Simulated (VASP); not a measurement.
# Rh in VASP: single point with PBEsol

Aim: the single point of Rh with PBEsol.

Everything below comes from runs of VASP 6.6.1. Logs are shortened: lines on timing, memory, paths and dates and some standing lists are left out, and cuts for length are marked.

## Step 1: The cell of the first run

The cell holds a slab with vacuum, 5 atoms: a = 2.673 Å, b = 3.781 Å, c = 21.347 Å, α = 90.00°, β = 90.00°, γ = 90.00°.

## Step 2: Single point, PBEsol

Contents of INCAR:

```
PREC = Accurate
ENCUT = 520
EDIFF = 1E-7
ISMEAR = -1
SIGMA = 0.08
LREAL = False
LASPH = True
NELM = 100
ALGO = Normal
ISIF = 2
LWAVE = False
LCHARG = True
LDIPOL = True
IDIPOL = 3
DIPOL = 0.5 0.5 0.500
GGA = PS
LELF = True
LVHAR = True
LVACPOTAV = True
EFIELD = -0.1
NBANDS = 46
```

Contents of KPOINTS:

```
regular mesh
0
Gamma
  14 10 1
```

Contents of POSCAR:

```
Rh
1.0
    2.6734833388      0.0000000000      0.0000000000
    0.0000000000      3.7808763964      0.0000000000
    0.0000000000      0.0000000000     21.3470000000
Rh
5
Direct
    0.0000000000      0.0000000000      0.3802675168
    0.5000000000      0.5000000000      0.4352750531
    0.0000000000      0.0000000000      0.5000000000
    0.5000000000      0.5000000000      0.5647249465
    0.0000000000      0.0000000000      0.6197324834
```

Potentials or basis: VASP PAW PBE potentials, release 64 (Rh_pv).

Command:

```sh
cat potpaw_PBE.64/Rh_pv/POTCAR > POTCAR
mpirun -np 1 vasp_std > vasp.out
```

OUTCAR:

```text
PREC = Accurate
   ENCUT = 520
   EDIFF = 1E-7
   ISMEAR = -1
   LREAL = False
   LASPH = True
   NELM = 100
   ISIF = 2
   GGA = PS

 ion  position               nearest neighbor table
   1  0.000  0.000  0.380-   3 2.56   2 2.60   2 2.60   2 2.60   2 2.60
   2  0.500  0.500  0.435-   1 2.60   1 2.60   1 2.60   1 2.60   3 2.70   3 2.70   3 2.70   3 2.70
                             4 2.76
   3  0.000  0.000  0.500-   1 2.56   5 2.56   4 2.70   4 2.70   4 2.70   4 2.70   2 2.70   2 2.70
                             2 2.70   2 2.70
   4  0.500  0.500  0.565-   5 2.60   5 2.60   5 2.60   5 2.60   3 2.70   3 2.70   3 2.70   3 2.70
                             2 2.76
   5  0.000  0.000  0.620-   3 2.56   4 2.60   4 2.60   4 2.60   4 2.60

  LATTYP: Found a simple orthorhombic cell.
 ALAT       =     2.6734833388
 B/A-ratio  =     1.4142135623
 C/A-ratio  =     7.9847140583

  Lattice vectors:

 A1 = (   2.6734833388,   0.0000000000,   0.0000000000)
 A2 = (   0.0000000000,   3.7808763964,   0.0000000000)
 A3 = (   0.0000000000,   0.0000000000,  21.3470000000)

Analysis of symmetry for initial positions (statically):
=====================================================================
 Subroutine PRICEL returns:
 Original cell was already a primitive cell.

 Routine SETGRP: Setting up the symmetry group for a
 simple orthorhombic supercell.

 Subroutine GETGRP returns: Found  8 space group operations
 (whereof  8 operations were pure point group operations)
 out of a pool of  8 trial point group operations.

The static configuration has the point symmetry D_2h.

Analysis of symmetry for dynamics (positions and initial velocities):
=====================================================================
 An external electric field (EFIELD) may reduce the allowed symmetry operations
 Subroutine PRICEL returns:
 Original cell was already a primitive cell.

 Routine SETGRP: Setting up the symmetry group for a
 simple orthorhombic supercell.

 Subroutine GETGRP returns: Found  4 space group operations
 (whereof  4 operations were pure point group operations)
 out of a pool of  8 trial point group operations.

The dynamic configuration has the point symmetry C_2v.

 Subroutine INISYM returns: Found  4 space group operations
 (whereof  4 operations are pure point group operations),
 and found     1 'primitive' translations

----------------------------------------------------------------------------------------

                                     Primitive cell

  volume of cell :     215.7778

  direct lattice vectors                    reciprocal lattice vectors
     2.673483339  0.000000000  0.000000000     0.374043850  0.000000000  0.000000000
     0.000000000  3.780876396  0.000000000     0.000000000  0.264488943  0.000000000
     0.000000000  0.000000000 21.347000000     0.000000000  0.000000000  0.046844990

  length of vectors
     2.673483339  3.780876396 21.347000000     0.374043850  0.264488943  0.046844990

  position of ions in fractional coordinates (direct lattice)
     0.000000000  0.000000000  0.380267517
     0.500000000  0.500000000  0.435275053
     0.000000000  0.000000000  0.500000000
     0.500000000  0.500000000  0.564724947
     0.000000000  0.000000000  0.619732483

  ion indices of the primitive-cell ions
   primitive index   ion index
                 1           1
                 2           2
                 3           3
                 4           4
                 5           5

----------------------------------------------------------------------------------------

 KPOINTS: regular mesh

Automatic generation of k-mesh.
 Grid dimensions read from file:
 generate k-points for:   14   10    1

 Generating k-lattice:

  Cartesian coordinates                     Fractional coordinates (reciprocal lattice)
     0.026717418  0.000000000  0.000000000     0.071428571  0.000000000  0.000000000
     0.000000000  0.026448894  0.000000000     0.000000000  0.100000000  0.000000000
     0.000000000  0.000000000  0.046844990     0.000000000  0.000000000  1.000000000

  Length of vectors
     0.026717418  0.026448894  0.046844990

  Shift w.r.t. Gamma in fractional coordinates (k-lattice)
     0.000000000  0.000000000  0.000000000

 Subroutine IBZKPT returns following result:
 ===========================================

 Found     48 irreducible k-points:

 Following reciprocal coordinates:
            Coordinates               Weight
  0.000000  0.000000  0.000000      1.000000
  0.071429  0.000000  0.000000      2.000000
  0.142857  0.000000  0.000000      2.000000
  0.214286  0.000000  0.000000      2.000000
  0.285714  0.000000  0.000000      2.000000
  0.357143  0.000000  0.000000      2.000000
[... 16 lines left out ...]
  0.428571  0.200000  0.000000      4.000000
  0.500000  0.200000  0.000000      2.000000
 [... further k-points ...]
   k-points           NKPTS =     48   k-points in BZ     NKDIM =     48   number of bands    NBANDS=     46
   number of dos      NEDOS =    301   number of ions     NIONS =      5
   total plane-waves  NPLWV =  89600
   dimension x,y,z NGX =    20 NGY =   28 NGZ =  160
   dimension x,y,z NGXF=    40 NGYF=   56 NGZF=  320
   ions per type =               5
   NGX,Y,Z   is equivalent  to a cutoff of  12.44, 12.31, 12.46 a.u.
   NGXF,Y,Z  is equivalent  to a cutoff of  24.87, 24.62, 24.92 a.u.
 SYSTEM =  unknown system
   PREC   = accura    normal or accurate (medium, high low for compatibility)
   ISTART =      0    job   : 0-new  1-cont  2-samecut
   ICHARG =      2    charge: 1-file 2-atom 10-const
   ISPIN  =      1    spin polarized calculation?
   LNONCOLLINEAR =      F non collinear calculations
   LSORBIT =      F    spin-orbit coupling
   LASPH  =      T    aspherical Exc in radial PAW
   ENCUT  =  520.0 eV  38.22 Ry    6.18 a.u.   4.97  7.03 39.69*2*pi/ulx,y,z
   NELM   =    100;   NELMIN=  2; NELMDL= -5     # of ELM steps
   EDIFF  = 0.1E-06   stopping-criterion for ELM
   LREAL  =      F    real-space projection
   EDIFFG = 0.1E-05   stopping-criterion for IOM
   NSW    =      0    number of steps for IOM
   IBRION =     -1    ionic relax: 0-MD 1-quasi-New 2-CG
   NFREE  =      0    steps in history (QN), initial steepest desc. (CG)
   ISIF   =      2    stress and relaxation
   ISYM   =      2    0-nonsym 1-usesym 2-fastsym
   POTIM  = 0.5000    time-step for ionic-motion
   TEBEG  =    0.0;   TEEND  =   0.0 temperature during run
   PSTRESS=    0.0 pullay stress
   NELECT =      75.0000    total number of electrons
   NUPDOWN=      -1.0000    fix difference up-down
   EMIN   =  10.00;   EMAX   =-10.00  energy-range for DOS
   EFERMI =   0.00;   METHOD = LEGACY
   ISMEAR =    -1;   SIGMA  =   0.08  broadening in eV -4-tet -1-fermi 0-gaus
   EFERMI_NEDOS =   21; number of points for ismear=-14 and -15
   IALGO  =     38    algorithm
   IMIX   =      4    mixing-type and parameters
     AMIX     =   0.40;   BMIX     =  1.00
     AMIX_MAG =   1.60;   BMIX_MAG =  1.00
  volume/ion in A,a.u.               =      43.16       291.23
  Fermi-wavevector in a.u.,A,eV,Ry     =   1.151047  2.175163 18.026478  1.324909
  Thomas-Fermi vector in A             =   2.287707
   LORBIT       =      0    0 simple, 1 ext, 2 COOP (PROOUT), +10 PAW based schemes
   GGA     = PS    functional components
   LHFCALC =     F    Hartree Fock is set to
   AEXX    =    0.0000 exact exchange contribution
   IVDW    =     0    specifies the selected vdW correction
   LEPSILON=     F    determine dielectric tensor
   LRPA    =     F    only Hartree local field effects (RPA)
 non-spin polarized calculation
  energy-cutoff  :      520.00
  volume of cell :      215.78
 maximum number of plane-waves:      5912
 NGX is ok and might be reduce to    20

 dipolmoment           0.000000      0.000000      0.026399 electrons x Angstroem

 number of electron      75.0000012 magnetization

 dipolmoment           0.000000      0.000000     -0.045443 electrons x Angstroem

 Free energy of the ion-electron system (eV)
  ---------------------------------------------------
  ext. energy  EPLUGINS =         0.00000000
  ---------------------------------------------------
  free energy    TOTEN  =       -37.20834552 eV

  energy without entropy =      -37.01952195  energy(sigma->0) =      -37.11393373

 E-fermi :   0.5839     XC(G=0):  -5.3945

 val. band max:        0.5824607484   @ k =   0.5000   0.0000   0.0000
 cond. band min:       0.5862123976   @ k =   0.1429   0.2000   0.0000
 fundamental gap:      0.0037516493
 Fermi energy:         0.5839399664

 k-point     1 :       0.0000    0.0000    0.0000
  band No.  band energies     occupation
      1     -46.3796      2.00000
      2     -46.3213      2.00000
      3     -46.2017      2.00000
      4     -45.9708      2.00000
      5     -45.9604      2.00000
      6     -45.9118      2.00000
[... 38 lines left out ...]
     45       4.8575      0.00000
     46       5.3503      0.00000

 k-point     2 :       0.0714    0.0000    0.0000
  band No.  band energies     occupation
      1     -46.3698      2.00000
      2     -46.3225      2.00000
      3     -46.1950      2.00000
      4     -45.9975      2.00000
      5     -45.9569      2.00000
      6     -45.9125      2.00000
[... 38 lines left out ...]
     45       4.9607      0.00000
     46       5.7869      0.00000

 k-point     3 :       0.1429    0.0000    0.0000
  band No.  band energies     occupation
      1     -46.3413      2.00000
      2     -46.3278      2.00000
      3     -46.1759      2.00000
      4     -46.0540      2.00000
      5     -45.9733      2.00000
      6     -45.9560      2.00000
[... 38 lines left out ...]
     45       5.2682      0.00000
     46       6.1026      0.00000

 k-point     4 :       0.2143    0.0000    0.0000
  band No.  band energies     occupation
      1     -46.3428      2.00000
      2     -46.2966      2.00000
      3     -46.1472      2.00000
      4     -46.1289      2.00000
      5     -46.0284      2.00000
      6     -46.0100      2.00000
[... 920 lines left out ...]
     45       6.8337      0.00000
     46       7.7530      0.00000

 k-point    23 :       0.4286    0.2000    0.0000
  band No.  band energies     occupation
      1     -46.4210      2.00000
      2     -46.3689      2.00000
      3     -46.3112      2.00000
      4     -46.1635      2.00000
      5     -46.1212      2.00000
      6     -46.1016      2.00000
[... 38 lines left out ...]
     45       6.3111      0.00000
     46       7.5404      0.00000

 k-point    24 :       0.5000    0.2000    0.0000
  band No.  band energies     occupation
      1     -46.4338      2.00000
      2     -46.3775      2.00000
      3     -46.3382      2.00000
      4     -46.1405      2.00000
      5     -46.1321      2.00000
      6     -46.1192      2.00000
[... 38 lines left out ...]
     45       5.8619      0.00000
     46       7.4351      0.00000

 [... further k-points ...]

------------------------ aborting loop because EDIFF is reached ----------------------------------------

  FORCE on cell =-STRESS in cart. coord.  units (eV):
  Direction    XX          YY          ZZ          XY          YZ          ZX
  --------------------------------------------------------------------------------------
  -------------------------------------------------------------------------------------
  Total       -3.7781118     -2.2965061     -0.0562173      0.0000000      0.0000000      0.0000000
  in kB      -28.0529522    -17.0518451     -0.4174205      0.0000000      0.0000000      0.0000000
  external PRESSURE =     -15.1740726 kB  Pullay stress =       0.0000000 kB

 VOLUME and BASIS-vectors are now :
 -----------------------------------------------------------------------------
  energy-cutoff  :      520.00
  volume of cell :      215.78
      direct lattice vectors                 reciprocal lattice vectors
     2.673483339  0.000000000  0.000000000     0.374043850  0.000000000  0.000000000
     0.000000000  3.780876396  0.000000000     0.000000000  0.264488943  0.000000000
     0.000000000  0.000000000 21.347000000     0.000000000  0.000000000  0.046844990

 POSITION                                       TOTAL-FORCE (eV/Angst)
 -----------------------------------------------------------------------------------
      0.00000      0.00000      8.11757         0.000000      0.000000      0.001645
      1.33674      1.89044      9.29182         0.000000      0.000000     -0.008645
      0.00000      0.00000     10.67350         0.000000      0.000000      0.013001
      1.33674      1.89044     12.05518         0.000000      0.000000      0.001224
      0.00000      0.00000     13.22943         0.000000      0.000000     -0.007225
 -----------------------------------------------------------------------------------
    total drift:                               -0.000000      0.000000     -0.000032

  FREE ENERGIE OF THE ION-ELECTRON SYSTEM (eV)
  ---------------------------------------------------
  free  energy   TOTEN  =       -37.2083455168 eV

  energy  without entropy=      -37.0195219510  energy(sigma->0) =      -37.11393373

 vacuum level on the upper side and lower side of the slab         5.700         4.745
```

Run time: 16 min. Hardware: 1 thread of Intel Xeon (Emerald Rapids), shared host; peak memory 0.49 GiB.

Results:

```yaml
Free_energy: -37.2083 eV
Largest_force: 0.013 eV/Å
Band_gap_on_the_k_mesh: zero (an odd number of electrons rules out a gap without spin polarisation)
```

Forces on the atoms (eV/Å):
```
Rh   0.000  0.000  0.002
Rh   0.000  0.000 -0.009
Rh   0.000  0.000  0.013
Rh   0.000  0.000  0.001
Rh   0.000  0.000 -0.007
```

Levels at points of the mesh, in eV from the Fermi level:
```csv
k point,band 35,band 36,band 37,band 38,band 39,band 40,band 41,band 42
"(0.00, 0.00, 0.00)",-0.90,-0.80,-0.79,-0.55,0.01,0.37,0.44,0.60
"(0.50, 0.00, 0.00)",0.02,0.10,0.58,0.62,0.85,1.07,3.18,3.48
"(0.00, 0.50, 0.00)",-0.51,-0.15,-0.05,0.31,0.33,0.43,0.44,0.51
"(0.50, 0.50, 0.00)",-0.33,0.51,0.65,0.65,0.67,0.87,2.10,2.34
```

Caveat: the PAW data sets were made with another functional, which shifts forces and pressure a little.
